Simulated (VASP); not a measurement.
Wanted: the native input for a VASP 6.6.1 run.

```yaml
Task: single point
Functional: PBEsol
Potentials_or_basis: VASP PAW PBE potentials, release 64 (Cu, O)
Cutoff: 520 eV
k_mesh: 11 × 11 × 11
Occupations: fermi-dirac, width 0.05 eV
Spin: no spin polarisation
Dipole_correction: no
Further_INCAR_settings: ALGO = Normal; EDIFF = 1e-06; NBANDS = 16
```

The structure of CuO lies in POSCAR:

```
CuO
1.0
    0.0000000000      2.1165600000      2.1165600000
    2.1165600000      0.0000000000      2.1165600000
    2.1165600000      2.1165600000      0.0000000000
Cu O
1 1
Direct
    0.0294977200      0.0281008700      0.9080259900
    0.4705022800      0.4718991300      0.5919740100
```

The input as run:

INCAR

```
PREC = Accurate
ENCUT = 520
EDIFF = 1E-6
ISMEAR = -1
SIGMA = 0.05
LREAL = F
LASPH = T
NELM = 100
ALGO = Normal
ISIF = 2
LWAVE = F
LCHARG = F
GGA = PS
NBANDS = 16
```

KPOINTS

```
Automatic mesh
0
Gamma
  11 11 11
```

Potentials or basis: VASP PAW PBE potentials, release 64 (Cu, O).

Run with:

```sh
$ cat potpaw_PBE.64/Cu/POTCAR potpaw_PBE.64/O/POTCAR > POTCAR
$ mpirun -np 1 vasp_std > vasp.out
```

Results of the run:

- Pressure: 9.8 GPa
- Largest force: 0.861 eV/Å
- Band gap on the k mesh: zero (an odd number of electrons rules out a gap without spin polarisation)

Caveat: the cell stands under pressure; the PAW data sets were made with another functional, which shifts forces and pressure a little; an odd number of electrons without spin polarisation forces a metal; a magnetic or distorted state may lie lower; semilocal functionals often make such compounds metallic where correlation or magnetic order opens a gap, which also shifts bond lengths.

It took 2 min on 1 thread of Intel(R) Xeon(R) Platinum 8375C CPU @ 2.90GHz (Ice Lake), with other jobs on the host, peak memory 0.31 GiB.
